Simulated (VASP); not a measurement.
# Si16C15 (a cell with a defect) in VASP: a series of runs

The runs below take Si16C15 (a cell with a defect) through single point, with PBE.

All numbers are computed with VASP 6.6.1; they aren't measurements. Logs are shortened: lines on timing, memory, paths and dates and some standing lists are left out, and cuts for length are marked.

**1. The cell of the first run**

The cell holds a defect, 31 atoms: a = 7.586 Å, b = 7.586 Å, c = 7.586 Å, α = 109.47°, β = 109.47°, γ = 109.47°.

**2. Single point, PBE**

INCAR

```
SYSTEM = Si16C15
PREC     = Accurate       ! precision mode
ENCUT    = 520            ! plane-wave cutoff, eV
EDIFF    = 1E-6           ! SCF threshold, eV
ISMEAR   = -1             ! smearing method
SIGMA    = 0.01           ! smearing width, eV
LREAL    = Auto         
LASPH    = .True.         ! aspherical terms in the spheres
NELM     = 120            ! most SCF steps
ALGO     = Normal         ! electronic algorithm
ISIF     = 2              ! what is computed and relaxed
LWAVE    = .False.        ! write WAVECAR
LCHARG   = .False.        ! write CHGCAR
GGA      = PE             ! functional
NBANDS   = 83             ! bands
GGA_COMPAT= .False.
```

KPOINTS

```
Automatic mesh
0
Gamma
  1 1 1
  0 0 0
```

POSCAR

```
Si16C15
1.0
   -4.3797050000      4.3797050000     -4.3797050000
    4.3797050000      4.3797050000      4.3797050000
    4.3797050000     -4.3797050000     -4.3797050000
Si C
16 15
Direct
    0.0230161620      0.0057994774      0.7614321056
   -0.0111764377      0.2451769012      0.4991527968
   -0.0113831868      0.4992618224      0.2449134131
    0.0239620020      0.7628259209      0.0059846497
    0.2443064088     -0.0001696461      0.4845070615
    0.3193688844      0.3236765947      0.3236328703
    0.2442976182      0.4846582133     -0.0002464778
    0.2390487487      0.7332896850      0.7332300920
    0.4767233181     -0.0150214455      0.2275509424
    0.4759100213      0.2270059285     -0.0150310352
    0.5049159704      0.5031868585      0.7595328909
    0.5047124178      0.7593721495      0.5030139016
    0.7225491215     -0.0112655989     -0.0114978064
    0.7508247702      0.2540116286      0.7518883121
    0.7279490285      0.5007079244      0.5006421665
    0.7507607248      0.7517691260      0.2536082910
    0.2366249553      0.0808978002      0.0809522559
   -0.0073472985      0.2399320274      0.7534355624
   -0.0219410896      0.4879305798      0.4877889036
   -0.0072620188      0.7537051011      0.2396018682
    0.2492271740     -0.0186068468      0.7245800802
    0.2480866862      0.2570040676      0.5151850410
    0.2478291346      0.5151136892      0.2568002868
    0.2497541501      0.7249580737     -0.0184156239
    0.5016616416      0.0118554789      0.4916722702
    0.5015040967      0.4914842438      0.0118186042
    0.4915383570      0.7402881016      0.7402568210
    0.7397563306     -0.0025091873      0.2411134997
    0.7394055079      0.2412541484     -0.0026250626
    0.7599176200      0.5121024133      0.7615447844
    0.7595322059      0.7614049348      0.5115282879
```

Potentials or basis: VASP PAW PBE potentials, release 64 (Si, C).

Run with:

```sh
> cat potpaw_PBE.64/Si/POTCAR potpaw_PBE.64/C/POTCAR > POTCAR
> mpirun -np 1 vasp_gam > vasp.out
```

OUTCAR:

```text
SYSTEM = Si16C15
   PREC = Accurate
   ENCUT = 520
   EDIFF = 1E-6
   ISMEAR = -1
   LREAL = Auto
   LASPH = .True.
   NELM = 120
   ISIF = 2
   GGA = PE

 ion  position               nearest neighbor table
   1  0.023  0.006  0.761-  18 1.88  21 1.89  31 1.92  17 2.16  10 2.81   7 2.97   4 3.02   8 3.03
                             5 3.09   2 3.11  15 3.14  16 3.15
   2  0.989  0.245  0.499-  22 1.90  19 1.90  28 1.91  18 1.93   8 3.02  14 3.04  16 3.06   7 3.10
                             5 3.11   1 3.11   3 3.15
   3  0.989  0.499  0.245-  23 1.90  19 1.90  29 1.91  20 1.93   8 3.03  16 3.04  14 3.05   5 3.10
                             7 3.11   4 3.12   2 3.15
   4  0.024  0.763  0.006-  20 1.88  24 1.89  30 1.92  17 2.15   9 2.80   5 2.97   1 3.02   8 3.03
                             7 3.10   3 3.12  15 3.15
   5  0.244  1.000  0.485-  21 1.86  22 1.88  20 1.88  25 1.91   4 2.97   9 3.03  16 3.06   6 3.06
                             1 3.09   3 3.10  12 3.10  10 3.11   2 3.11  11 3.12  14 3.14
   6  0.319  0.324  0.324-  17 1.84  22 1.87  23 1.87  15 2.54  12 2.72  11 2.72   5 3.06   7 3.06
                            10 3.15
   7  0.244  0.485  1.000-  24 1.86  23 1.88  18 1.88  26 1.90   1 2.97  10 3.03  14 3.06   6 3.06
                             4 3.10   2 3.10   9 3.10  11 3.10   3 3.11  12 3.12  16 3.14
   8  0.239  0.733  0.733-  27 1.88  24 1.88  21 1.88  19 1.90  13 3.00   2 3.02   3 3.03   4 3.03
                             1 3.03  10 3.06   9 3.06  12 3.08  11 3.08
   9  0.477  0.985  0.228-  24 1.86  25 1.88  28 1.93  17 2.27   4 2.80  10 3.00  13 3.00   5 3.03
                             8 3.06   7 3.10  12 3.11  16 3.15
  10  0.476  0.227  0.985-  21 1.86  26 1.88  29 1.93  17 2.27   1 2.81   9 3.00  13 3.00   7 3.03
                             8 3.06   5 3.11  11 3.11   6 3.15
  11  0.505  0.503  0.760-  27 1.89  22 1.89  30 1.91  26 1.95   6 2.72  15 2.99  13 3.01  16 3.06
                            14 3.07   8 3.08   7 3.10  10 3.11   5 3.12
  12  0.505  0.759  0.503-  27 1.89  23 1.89  31 1.91  25 1.95   6 2.72  15 2.99  13 3.01  14 3.06
                            16 3.07   8 3.08   5 3.10   9 3.11   7 3.12
  13  0.723  0.989  0.989-  27 1.84  29 1.85  28 1.85   8 3.00   9 3.00  10 3.00  12 3.01  11 3.01
                            14 3.11  16 3.11
  14  0.751  0.254  0.752-  18 1.87  25 1.90  30 1.91  29 1.93   2 3.04   3 3.05   7 3.06  12 3.06
                            11 3.07  15 3.09  13 3.11   5 3.14
  15  0.728  0.501  0.501-  30 1.88  31 1.88  19 1.96   6 2.54  12 2.99  11 2.99  14 3.09  16 3.09
                             1 3.14   4 3.15
  16  0.751  0.752  0.254-  20 1.87  26 1.90  31 1.91  28 1.93   3 3.04   2 3.06   5 3.06  11 3.06
                            12 3.07  15 3.09  13 3.11   7 3.14   9 3.15   1 3.15
  17  0.237  0.081  0.081-   6 1.84   4 2.15   1 2.16  10 2.27   9 2.27
  18  0.993  0.240  0.753-  14 1.87   7 1.88   1 1.88   2 1.93
  19  0.978  0.488  0.488-   2 1.90   3 1.90   8 1.90  15 1.96
  20  0.993  0.754  0.240-  16 1.87   5 1.88   4 1.88   3 1.93
  21  0.249  0.981  0.725-   5 1.86  10 1.86   8 1.88   1 1.89
  22  0.248  0.257  0.515-   6 1.87   5 1.88  11 1.89   2 1.90
  23  0.248  0.515  0.257-   6 1.87   7 1.88  12 1.89   3 1.90
  24  0.250  0.725  0.982-   7 1.86   9 1.86   8 1.88   4 1.89
  25  0.502  0.012  0.492-   9 1.88  14 1.90   5 1.91  12 1.95
  26  0.502  0.491  0.012-  10 1.88  16 1.90   7 1.90  11 1.95
  27  0.492  0.740  0.740-  13 1.84   8 1.88  12 1.89  11 1.89
  28  0.740  0.997  0.241-  13 1.85   2 1.91  16 1.93   9 1.93
  29  0.739  0.241  0.997-  13 1.85   3 1.91  14 1.93  10 1.93
  30  0.760  0.512  0.762-  15 1.88  11 1.91  14 1.91   4 1.92
  31  0.760  0.761  0.512-  15 1.88  12 1.91  16 1.91   1 1.92

  LATTYP: Found a body centered cubic cell.
 ALAT       =     8.7594100000

  Lattice vectors:

 A1 = (  -4.3797050000,   4.3797050000,  -4.3797050000)
 A2 = (   4.3797050000,   4.3797050000,   4.3797050000)
 A3 = (   4.3797050000,  -4.3797050000,  -4.3797050000)

Analysis of symmetry for initial positions (statically):
=====================================================================
 Subroutine PRICEL returns:
 Original cell was already a primitive cell.

 Routine SETGRP: Setting up the symmetry group for a
 body centered cubic supercell.

 Subroutine GETGRP returns: Found  1 space group operations
 (whereof  1 operations were pure point group operations)
 out of a pool of 48 trial point group operations.

The static configuration has the point symmetry C_1 .

Analysis of symmetry for dynamics (positions and initial velocities):
=====================================================================
 Subroutine PRICEL returns:
 Original cell was already a primitive cell.

 Routine SETGRP: Setting up the symmetry group for a
 body centered cubic supercell.
[... 93 lines left out ...]

 KPOINTS: Automatic mesh

Automatic generation of k-mesh.
 Grid dimensions read from file:
 generate k-points for:    1    1    1

 Generating k-lattice:

  Cartesian coordinates                     Fractional coordinates (reciprocal lattice)
     0.000000000  0.114162940 -0.114162940     1.000000000  0.000000000  0.000000000
     0.114162940  0.114162940  0.000000000     0.000000000  1.000000000  0.000000000
     0.114162940  0.000000000 -0.114162940     0.000000000  0.000000000  1.000000000

  Length of vectors
     0.161450778  0.161450778  0.161450778

  Shift w.r.t. Gamma in fractional coordinates (k-lattice)
     0.000000000  0.000000000  0.000000000

 Subroutine IBZKPT returns following result:
 ===========================================

 Found      1 irreducible k-points:

 Following reciprocal coordinates:
            Coordinates               Weight
  0.000000  0.000000  0.000000      1.000000
   k-points           NKPTS =      1   k-points in BZ     NKDIM =      1   number of bands    NBANDS=     83
   number of dos      NEDOS =    301   number of ions     NIONS =     31
   total plane-waves  NPLWV = 175616
   dimension x,y,z NGX =    56 NGY =   56 NGZ =   56
   dimension x,y,z NGXF=   112 NGYF=  112 NGZF=  112
   ions per type =              16  15
   NGX,Y,Z   is equivalent  to a cutoff of  12.27, 12.27, 12.27 a.u.
   NGXF,Y,Z  is equivalent  to a cutoff of  24.55, 24.55, 24.55 a.u.
 SYSTEM =  Si16C15
   PREC   = accura    normal or accurate (medium, high low for compatibility)
   ISTART =      0    job   : 0-new  1-cont  2-samecut
   ICHARG =      2    charge: 1-file 2-atom 10-const
   ISPIN  =      1    spin polarized calculation?
   LNONCOLLINEAR =      F non collinear calculations
   LSORBIT =      F    spin-orbit coupling
   LASPH  =      T    aspherical Exc in radial PAW
   ENCUT  =  520.0 eV  38.22 Ry    6.18 a.u.  14.10 14.10 14.10*2*pi/ulx,y,z
   NELM   =    120;   NELMIN=  2; NELMDL= -5     # of ELM steps
   EDIFF  = 0.1E-05   stopping-criterion for ELM
   LREAL  =      T    real-space projection
   EDIFFG = 0.1E-04   stopping-criterion for IOM
   NSW    =      0    number of steps for IOM
   IBRION =     -1    ionic relax: 0-MD 1-quasi-New 2-CG
   NFREE  =      0    steps in history (QN), initial steepest desc. (CG)
   ISIF   =      2    stress and relaxation
   ISYM   =      2    0-nonsym 1-usesym 2-fastsym
   POTIM  = 0.5000    time-step for ionic-motion
   TEBEG  =    0.0;   TEEND  =   0.0 temperature during run
   PSTRESS=    0.0 pullay stress
   NELECT =     124.0000    total number of electrons
   NUPDOWN=      -1.0000    fix difference up-down
   EMIN   =  10.00;   EMAX   =-10.00  energy-range for DOS
   EFERMI =   0.00;   METHOD = LEGACY
   ISMEAR =    -1;   SIGMA  =   0.01  broadening in eV -4-tet -1-fermi 0-gaus
   EFERMI_NEDOS =   21; number of points for ismear=-14 and -15
   IALGO  =     38    algorithm
   IMIX   =      4    mixing-type and parameters
     AMIX     =   0.40;   BMIX     =  1.00
     AMIX_MAG =   1.60;   BMIX_MAG =  1.00
  volume/ion in A,a.u.               =      10.84        73.15
  Fermi-wavevector in a.u.,A,eV,Ry     =   1.174223  2.218959 18.759704  1.378799
  Thomas-Fermi vector in A             =   2.310623
   LORBIT       =      0    0 simple, 1 ext, 2 COOP (PROOUT), +10 PAW based schemes
   GGA     = PE    functional components
   LHFCALC =     F    Hartree Fock is set to
   AEXX    =    0.0000 exact exchange contribution
   IVDW    =     0    specifies the selected vdW correction
   LEPSILON=     F    determine dielectric tensor
   LRPA    =     F    only Hartree local field effects (RPA)
 non-spin polarized calculation
  energy-cutoff  :      520.00
  volume of cell :      336.04
 maximum number of plane-waves:      4475
   NGX = 29   NGY = 29   NGZ = 29

 number of electron     123.9999995 magnetization

 Free energy of the ion-electron system (eV)
  ---------------------------------------------------
  ext. energy  EPLUGINS =         0.00000000
  ---------------------------------------------------
  free energy    TOTEN  =      -222.59678037 eV

  energy without entropy =     -222.59678037  energy(sigma->0) =     -222.59678037

 E-fermi :   8.6505     XC(G=0): -11.2088

 val. band max:        8.3447145935   @ k =   0.0000   0.0000   0.0000
 cond. band min:       9.4923467153   @ k =   0.0000   0.0000   0.0000
 fundamental gap:      1.1476321218
 Fermi energy:         8.6504842594

 k-point     1 :       0.0000    0.0000    0.0000
  band No.  band energies     occupation
      1      -7.4627      2.00000
      2      -5.0030      2.00000
      3      -4.7633      2.00000
      4      -4.7483      2.00000
      5      -4.7352      2.00000
      6      -4.6340      2.00000
[... 66 lines left out ...]
     73      12.8675      0.00000
     74      12.9916      0.00000
 [bands above 74 left out]

------------------------ aborting loop because EDIFF is reached ----------------------------------------

  FORCE on cell =-STRESS in cart. coord.  units (eV):
  Direction    XX          YY          ZZ          XY          YZ          ZX
  --------------------------------------------------------------------------------------
  -------------------------------------------------------------------------------------
  Total       17.4676806     -9.5240061     -9.1898345      2.9167155     -1.0793637     -2.9237754
  in kB       83.2820212    -45.4083455    -43.8150894     13.9062517     -5.1461664    -13.9399115
  external PRESSURE =      -1.9804712 kB  Pullay stress =       0.0000000 kB

 VOLUME and BASIS-vectors are now :
 -----------------------------------------------------------------------------
  energy-cutoff  :      520.00
  volume of cell :      336.04
      direct lattice vectors                 reciprocal lattice vectors
    -4.379705000  4.379705000 -4.379705000     0.000000000  0.114162940 -0.114162940
     4.379705000  4.379705000  4.379705000     0.114162940  0.114162940  0.000000000
     4.379705000 -4.379705000 -4.379705000     0.114162940  0.000000000 -0.114162940

 POSITION                                       TOTAL-FORCE (eV/Angst)
 -----------------------------------------------------------------------------------
      3.25944     -3.20864     -3.41025        -0.002488      0.006624     -0.012583
     -1.07081      3.21842     -5.44309        -0.002117      0.001867     -0.007316
     -1.07058      5.44382     -3.21588        -0.000587      0.006972      0.000228
      3.26222      3.41969      3.20979        -0.008810     -0.013911     -0.007003
      5.43097      3.32695      1.18697         0.002081      0.000867      0.003455
      1.43628      1.39893     -1.39855         0.008185      0.012768     -0.008776
[... 23 lines left out ...]
      2.24998      2.23573     -4.42070         0.004543      0.002503     -0.004790
      2.24855      4.42091     -2.23214        -0.001003      0.001862     -0.000675
 -----------------------------------------------------------------------------------
    total drift:                                0.001597     -0.003455     -0.005879

  FREE ENERGIE OF THE ION-ELECTRON SYSTEM (eV)
  ---------------------------------------------------
  free  energy   TOTEN  =      -222.5967803672 eV

  energy  without entropy=     -222.5967803672  energy(sigma->0) =     -222.59678037
```

It took 40 s on 1 thread of Intel Xeon 8481C, shared host; peak memory 0.38 GiB.

What came out:

| Item | Value |
| --- | --- |
| Free energy | -222.5968 eV |
| Pressure | -0.2 GPa |
| Largest force | 0.019 eV/Å |
| Band gap on the k mesh | 1.15 eV |

Forces on the atoms (eV/Å):
```
Si  -0.002  0.007 -0.013
Si  -0.002  0.002 -0.007
Si  -0.001  0.007  0.000
Si  -0.009 -0.014 -0.007
Si   0.002  0.001  0.003
Si   0.008  0.013 -0.009
Si   0.002 -0.004 -0.001
Si   0.006  0.004 -0.005
Si  -0.001 -0.007  0.012
Si  -0.005  0.013  0.005
Si  -0.002  0.002  0.015
Si   0.000 -0.012 -0.003
Si   0.007 -0.012  0.013
Si  -0.006 -0.003  0.001
Si   0.004 -0.006  0.009
Si  -0.006  0.002  0.000
C   -0.014 -0.004  0.007
C    0.007 -0.003 -0.004
C    0.003 -0.001  0.001
C    0.008  0.000 -0.002
C    0.005 -0.011 -0.010
C   -0.004 -0.007  0.001
C   -0.010  0.000  0.002
C    0.002  0.011  0.012
C    0.012  0.003 -0.004
C    0.010  0.000 -0.001
C   -0.004  0.002  0.003
C   -0.007  0.006 -0.009
C   -0.006  0.007 -0.005
C    0.005  0.003 -0.005
C   -0.001  0.002 -0.001
```

Stress tensor (GPa, compression positive):
```
 8.33  1.39 -1.39
 1.39 -4.54 -0.51
-1.39 -0.51 -4.38
```

Caveat: the k points lie up to 1.01 Å⁻¹ apart, too coarse for converged energies, forces and pressures.

(Part 1 of 2 ends here.)
